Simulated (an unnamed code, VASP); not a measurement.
## One calculation of Ga3As3CO, two programs

```
Ga As O C
1.0
     4.01370    0.00000    0.00000
     0.00000    5.67623    0.00000
     0.00000    0.00000   23.33527
Ga As O C
3 3 1 1
Direct
  0.50000 0.50000 0.17141
  0.00000 0.06538 0.26800
  0.50000 0.48946 0.32285
  0.00000 0.25000 0.17141
  0.50000 0.81022 0.25049
  0.00000 0.28876 0.35934
  0.33333 0.78876 0.49647
  0.33333 0.78876 0.54575
```

Alike in both runs: task single point; functional PBE; dispersion D3(BJ); k mesh 7 × 5 × 1; occupations gaussian, width 0.05 eV; no spin polarisation.

|  | VASP | unnamed code |
| --- | --- | --- |
| version | VASP 6.6.1 | unnamed code |
| potentials or method | VASP PAW PBE potentials, release 64 (Ga_d, As, O, C) | scalar-relativistic, plane waves, PAW |
| plane-wave cutoff (eV) | 520 | 420 |
| valence electrons in the cell | 64 | 94 |

```csv
,VASP,unnamed code,unnamed code less VASP
gap on the k mesh at the Fermi level (eV),0.40,0.41,+0.008
least direct gap on the mesh (eV),0.75,0.75,+0.003
rms of the force components (eV/Å),0.377,0.542,+0.1650
```

VASP's potentials hold 64 valence electrons a cell and the unnamed code's 94, so a difference there can come from the potentials and not from the codes.

Noted on VASP's run: the standard files for N, O and F lose accuracy on very short bonds.

How long it took:

- unnamed code: 24 s of wall time on 2 threads of an Intel Xeon Platinum 8488C (Sapphire Rapids), started by `dft run input.yaml --threads 2 --pin off --max-ram 6144MiB --backend cpu --events-out ev --progress --plain --runs-dir out`.

Each time is that of a single run on a shared host, so it is rough. A time includes anything else that the run computed. The unnamed code was a development build.
